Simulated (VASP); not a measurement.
The system is CoSi.

```
CELL_PARAMETERS angstrom
4.43800 0.00000 0.00000
0.00000 4.43800 0.00000
0.00000 0.00000 4.43800
ATOMIC_POSITIONS crystal
Co 0.14000 0.14000 0.14000
Co 0.36000 0.86000 0.64000
Co 0.64000 0.36000 0.86000
Co 0.86000 0.64000 0.36000
Si 0.84300 0.84300 0.84300
Si 0.65700 0.15700 0.34300
Si 0.34300 0.65700 0.15700
Si 0.15700 0.34300 0.65700
```

Base run:

- Program: VASP 6.6.1
- Functional: PBE
- Potentials or basis: VASP PAW PBE potentials, release 64 (Co, Si)
- Cutoff: 600 eV
- k mesh: 7 × 7 × 7
- Occupations: fermi-dirac, width 0.05 eV
- Spin: no spin polarisation

Its results: band gap on the k mesh zero (bands 26 and 27 overlap by 0.01 eV); pressure -0.4 GPa; largest force 0.271 eV/Å.

The run is repeated on the same cell with these changes: functional from PBE to r2SCAN; cutoff from 600 eV to 660 eV. What comes out?

Band gap on the k mesh zero (filled and empty bands touch); pressure -7.6 GPa; largest force 0.240 eV/Å.

Caveats: the cell stands under tension (at least some runs); the PAW data sets were made with another functional, which shifts forces and pressure a little (at least some runs).

Wall times with 8 atoms in the input: PBE single point, 2.8 min; r2SCAN single point, 9.9 min. They ran on one MPI rank of virtual AMD Turin. Launch command: `mpirun -np 1 vasp_std > vasp.out`. Each time covers all that its run computed. The hosts were shared with other jobs.
